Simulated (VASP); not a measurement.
Wanted: the native input for a VASP 6.6.1 run.

* Task: single point
* Functional: r2SCAN
* Dispersion: rVV10
* Potentials or basis: VASP PAW PBE potentials, release 64 (Mo_sv)
* Cutoff: 440 eV
* k mesh: 12 × 12 × 1
* Occupations: methfessel-paxton, width 0.1 eV
* Spin: no spin polarisation
* Dipole correction: yes
* Further INCAR settings: ALGO = Normal; EDIFF = 1e-06; NBANDS = 36

System: Mo, a slab with vacuum.

```xyz
4
Lattice="3.1946 0.0000 0.0000 0.0000 3.1946 0.0000 0.0000 0.0000 24.8006" Properties=species:S:1:pos:R:3 pbc="T T T"
Mo    0.0000    0.0000   13.9120
Mo    1.5973    1.5973   15.3196
Mo    0.0000    0.0000   16.9874
Mo    1.5973    1.5973   18.2971
```

One way to write it, as run:

POSCAR

```
Mo
1.0
    3.1945898979      0.0000000000      0.0000000000
    0.0000000000      3.1945898979      0.0000000000
    0.0000000000      0.0000000000     24.8005772250
Mo
4
Direct
    0.0000000000      0.0000000000      0.5609545791
    0.5000000000      0.5000000000      0.6177103239
    0.0000000000      0.0000000000      0.6849604101
    0.5000000000      0.5000000000      0.7377693106
```

INCAR.step1

```
SYSTEM = Mo
ALGO = Normal ; DIPOL = 0.5 0.5 0.650
EDIFF = 1E-5 ; ENCUT = 440
GGA = PE ; GGA_COMPAT = .FALSE.
IDIPOL = 3 ; ISMEAR = 1
LASPH = .TRUE. ; LCHARG = .FALSE.
LDIPOL = .TRUE. ; LREAL = .FALSE.
LWAVE = .TRUE. ; NBANDS = 36
NELM = 120 ; NELMDL = -8
PREC = Accurate ; SIGMA = 0.1
```

INCAR.step2

```
SYSTEM = Mo
ALGO = Normal ; BPARAM = 11.95
CPARAM = 0.0093 ; DIPOL = 0.5 0.5 0.650
EDIFF = 1E-6 ; ENCUT = 440
GGA_COMPAT = .FALSE. ; IDIPOL = 3
ISIF = 2 ; ISMEAR = 1
ISTART = 1 ; IVDW_NL = 2
LASPH = .TRUE. ; LCHARG = .FALSE.
LDIPOL = .TRUE. ; LMIXTAU = .TRUE.
LREAL = .FALSE. ; LUSE_VDW = .TRUE.
LWAVE = .FALSE. ; METAGGA = R2SCAN
NBANDS = 36 ; NELM = 120
PREC = Accurate ; SIGMA = 0.1
```

KPOINTS

```
k-points
0
G
  12 12 1
  0 0 0
```

Potentials or basis: VASP PAW PBE potentials, release 64 (Mo_sv).

Launch:

```console
$ cat potpaw_PBE.64/Mo_sv/POTCAR > POTCAR
$ cp INCAR.step1 INCAR
$ mpirun -np 1 vasp_std > vasp.out
$ cp INCAR.step2 INCAR
$ mpirun -np 1 vasp_std > vasp.out
```

It gave:

* Largest force: 1.296 eV/Å
* Band gap on the k mesh: zero (bands 28 and 29 overlap by 1.72 eV)

Caveat: the PAW data sets were made with another functional, which shifts forces and pressure a little.

Run time: 48 min on 1 thread of Oxide Virtual Turin-like Processor (shared host), peak memory 0.75 GiB.
